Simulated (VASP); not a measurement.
# Ti3Ni (Pm-3m) in VASP: single point with PBEsol

Aim: the single point of Ti3Ni with PBEsol.

Everything below comes from runs of VASP 6.6.1. Logs are shortened: lines on timing, memory, paths and dates and some standing lists are left out, and cuts for length are marked.

## 1. The cell of the first run

Symmetry: Pm-3m, No. 221, cubic system. Conventional cell: a = 3.935 Å, b = 3.935 Å, c = 3.935 Å, α = 90.00°, β = 90.00°, γ = 90.00°. Within 3.7 Å of Ni (site symmetry m-3m) lie 12 Ti at 2.78 Å. Within 3.7 Å of Ti (site symmetry 4/mmm) lie 4 Ni at 2.78 Å and 8 Ti at 2.78 Å.

## 2. Single point, PBEsol, collinear spin, ferromagnetic start (15.23 Å³/atom)

Input file INCAR:

```
  ALGO = All
  EDIFF = 1E-6
  ENCUT = 550
  GGA = PS
  GGA_COMPAT = False
  ISEARCH = 1
  ISIF = 2
  ISMEAR = -1
  ISPIN = 2
  KPAR = 4
  LASPH = True
  LCHARG = False
  LMAXMIX = 4
  LORBIT = 11
  LREAL = False
  LWAVE = False
  MAGMOM = 1 1 1 1
  NBANDS = 35
  NELM = 300
  PREC = Accurate
  SIGMA = 0.05
```

Input file KPOINTS:

```
k-points
0
Gamma
  7 7 7
```

Input file POSCAR:

```
Ti3Ni
1.0
    3.9351750000      0.0000000000      0.0000000000
    0.0000000000      3.9351750000      0.0000000000
    0.0000000000      0.0000000000      3.9351750000
Ni Ti
1 3
Direct
    0.0000000000      0.0000000000      0.0000000000
    0.5000000000      0.5000000000      0.0000000000
    0.5000000000      0.0000000000      0.5000000000
    0.0000000000      0.5000000000      0.5000000000
```

Potentials or basis: VASP PAW PBE potentials, release 64 (Ni, Ti_sv).

The run is started by

```bash
> cat potpaw_PBE.64/Ni/POTCAR potpaw_PBE.64/Ti_sv/POTCAR > POTCAR
> mpirun -np 4 vasp_std > vasp.out
```

OUTCAR:

```text
EDIFF = 1E-6
   ENCUT = 550
   GGA = PS
   ISIF = 2
   ISMEAR = -1
   ISPIN = 2
   LASPH = True
   LORBIT = 11
   LREAL = False
   NELM = 300
   PREC = Accurate

 ion  position               nearest neighbor table
   1  0.000  0.000  0.000-   2 2.78   3 2.78   4 2.78   3 2.78   4 2.78   2 2.78   4 2.78   4 2.78
                             2 2.78   3 2.78   3 2.78   2 2.78
   2  0.500  0.500  0.000-   1 2.78   3 2.78   4 2.78   3 2.78   4 2.78   1 2.78   3 2.78   3 2.78
                             1 2.78   4 2.78   4 2.78   1 2.78
   3  0.500  0.000  0.500-   1 2.78   2 2.78   4 2.78   1 2.78   2 2.78   2 2.78   4 2.78   2 2.78
                             1 2.78   4 2.78   1 2.78   4 2.78
   4  0.000  0.500  0.500-   1 2.78   2 2.78   3 2.78   1 2.78   2 2.78   1 2.78   3 2.78   1 2.78
                             2 2.78   3 2.78   2 2.78   3 2.78

  LATTYP: Found a simple cubic cell.
 ALAT       =     3.9351750000

  Lattice vectors:

 A1 = (   3.9351750000,   0.0000000000,   0.0000000000)
 A2 = (   0.0000000000,   3.9351750000,   0.0000000000)
 A3 = (   0.0000000000,   0.0000000000,   3.9351750000)

Analysis of symmetry for initial positions (statically):
=====================================================================
 Subroutine PRICEL returns:
 Original cell was already a primitive cell.

 Routine SETGRP: Setting up the symmetry group for a
 simple cubic supercell.

 Subroutine GETGRP returns: Found 48 space group operations
 (whereof 48 operations were pure point group operations)
 out of a pool of 48 trial point group operations.

The static configuration has the point symmetry O_h .

Analysis of symmetry for dynamics (positions and initial velocities):
=====================================================================
 Subroutine PRICEL returns:
 Original cell was already a primitive cell.

 Routine SETGRP: Setting up the symmetry group for a
 simple cubic supercell.

 Subroutine GETGRP returns: Found 48 space group operations
 (whereof 48 operations were pure point group operations)
 out of a pool of 48 trial point group operations.

The dynamic configuration has the point symmetry O_h .

Analysis of structural, dynamic, and magnetic symmetry:
=====================================================================
 Subroutine PRICEL returns:
 Original cell was already a primitive cell.
[... 130 lines left out ...]
  Thomas-Fermi vector in A             =   2.603368
   LORBIT       =     11    0 simple, 1 ext, 2 COOP (PROOUT), +10 PAW based schemes
   GGA     = PS    functional components
   LHFCALC =     F    Hartree Fock is set to
   AEXX    =    0.0000 exact exchange contribution
   IVDW    =     0    specifies the selected vdW correction
   LEPSILON=     F    determine dielectric tensor
   LRPA    =     F    only Hartree local field effects (RPA)
 spin polarized calculation
  energy-cutoff  :      550.00
  volume of cell :       60.94
 maximum number of plane-waves:      1806
 NGX is ok and might be reduce to    30

 number of electron      45.9999982 magnetization       0.0088788

 Free energy of the ion-electron system (eV)
  ---------------------------------------------------
  ext. energy  EPLUGINS =         0.00000000
  ---------------------------------------------------
  free energy    TOTEN  =       -31.49167369 eV

  energy without entropy =      -31.43038288  energy(sigma->0) =      -31.46102829

 E-fermi :   8.5686     XC(G=0): -12.1194

 val. band max:        8.5410715426   @ k =   0.4286   0.4286   0.1429
 cond. band min:       8.5722315322   @ k =   0.4286   0.4286   0.2857
 fundamental gap:      0.0311599897
 Fermi energy:         8.5686232967

 spin component 1

 k-point     1 :       0.0000    0.0000    0.0000
  band No.  band energies     occupation
      1     -47.8608      1.00000
      2     -47.6557      1.00000
      3     -47.6557      1.00000
      4     -24.4446      1.00000
      5     -24.4446      1.00000
      6     -24.4446      1.00000
[... 749 lines left out ...]
     34      12.6413      0.00000
     35      12.6787      0.00000
 Fermi energy:         8.5686232967

 spin component 2

 k-point     1 :       0.0000    0.0000    0.0000
  band No.  band energies     occupation
      1     -47.8590      1.00000
      2     -47.6539      1.00000
      3     -47.6539      1.00000
      4     -24.4427      1.00000
      5     -24.4427      1.00000
      6     -24.4427      1.00000
[... 749 lines left out ...]
     34      12.6442      0.00000
     35      12.6808      0.00000

------------------------ aborting loop because EDIFF is reached ----------------------------------------

  FORCE on cell =-STRESS in cart. coord.  units (eV):
  Direction    XX          YY          ZZ          XY          YZ          ZX
  --------------------------------------------------------------------------------------
  -------------------------------------------------------------------------------------
  Total       -1.9629445     -1.9629445     -1.9629445      0.0000000     -0.0000000     -0.0000000
  in kB      -51.6091206    -51.6091206    -51.6091206      0.0000000     -0.0000000     -0.0000000
  external PRESSURE =     -51.6091206 kB  Pullay stress =       0.0000000 kB

 VOLUME and BASIS-vectors are now :
 -----------------------------------------------------------------------------
  energy-cutoff  :      550.00
  volume of cell :       60.94
      direct lattice vectors                 reciprocal lattice vectors
     3.935175000  0.000000000  0.000000000     0.254118305  0.000000000  0.000000000
     0.000000000  3.935175000  0.000000000     0.000000000  0.254118305  0.000000000
     0.000000000  0.000000000  3.935175000     0.000000000  0.000000000  0.254118305

 POSITION                                       TOTAL-FORCE (eV/Angst)
 -----------------------------------------------------------------------------------
      0.00000      0.00000      0.00000         0.000000      0.000000      0.000000
      1.96759      1.96759      0.00000         0.000000      0.000000      0.000000
      1.96759      0.00000      1.96759         0.000000      0.000000      0.000000
      0.00000      1.96759      1.96759         0.000000      0.000000      0.000000
 -----------------------------------------------------------------------------------
    total drift:                                0.000000      0.000000     -0.000000

  FREE ENERGIE OF THE ION-ELECTRON SYSTEM (eV)
  ---------------------------------------------------
  free  energy   TOTEN  =       -31.4916736881 eV

  energy  without entropy=      -31.4303805668  energy(sigma->0) =      -31.46102713

 total charge

# of ion       s       p       d       tot
------------------------------------------
    1        0.534   0.479   8.240   9.252
    2        2.251   6.126   1.934  10.311
    3        2.251   6.126   1.934  10.311
    4        2.251   6.126   1.934  10.311
--------------------------------------------------
tot          7.288  18.856  14.041  40.184

 magnetization (x)

# of ion       s       p       d       tot
------------------------------------------
    1       -0.000   0.000   0.001   0.001
    2        0.000   0.000   0.002   0.002
    3        0.000   0.000   0.002   0.002
    4        0.000   0.000   0.002   0.002
--------------------------------------------------
tot          0.000   0.000   0.006   0.007
```

stdout:

```text
POSCAR found type information on POSCAR NiTi
 POSCAR found :  2 types and       4 ions
 scaLAPACK will be used
 -----------------------------------------------------------------------------
|                                                                             |
[... 74 lines left out ...]
 gam= 0.421 trial= 0.324  step=  0.4490 mean=  0.3243
 gam= 1.021 g(H,U,f)=  0.434E-05 0.288E-05 0.929E-06 ort(H,U,f) =-0.124E-06-0.186E-05 0.178E-05
 gam= 1.021 trial= 0.337  step=  0.2048 mean=  0.3367
 gam= 0.398 g(H,U,f)=  0.209E-05 0.678E-06 0.474E-06 ort(H,U,f) =-0.139E-05-0.718E-06 0.198E-05
 gam= 0.398 trial= 0.324  step=  0.4969 mean=  0.3236
 final diagonalization occupied
```

Wall time 90 s (4 MPI ranks of Intel Xeon Platinum 8259CL at 2.50GHz (Skylake/Cascade Lake), shared host); peak memory 0.3 GiB.

What came out:

- Free energy: -31.4917 eV
- Pressure: -5.2 GPa
- Band gap on the k mesh: zero (filled and empty bands overlap)
- Net moment: 0.01 μB per cell
- Valence electrons inside the program's atomic spheres: Ni 9.25; Ti 10.31

Caveat: the cell stands under tension; the moments typed at the start vanished in this run; the PAW data sets were made with another functional, which shifts forces and pressure a little.

The gap in the log of VASP goes by the Fermi energy; the results here count the filled bands.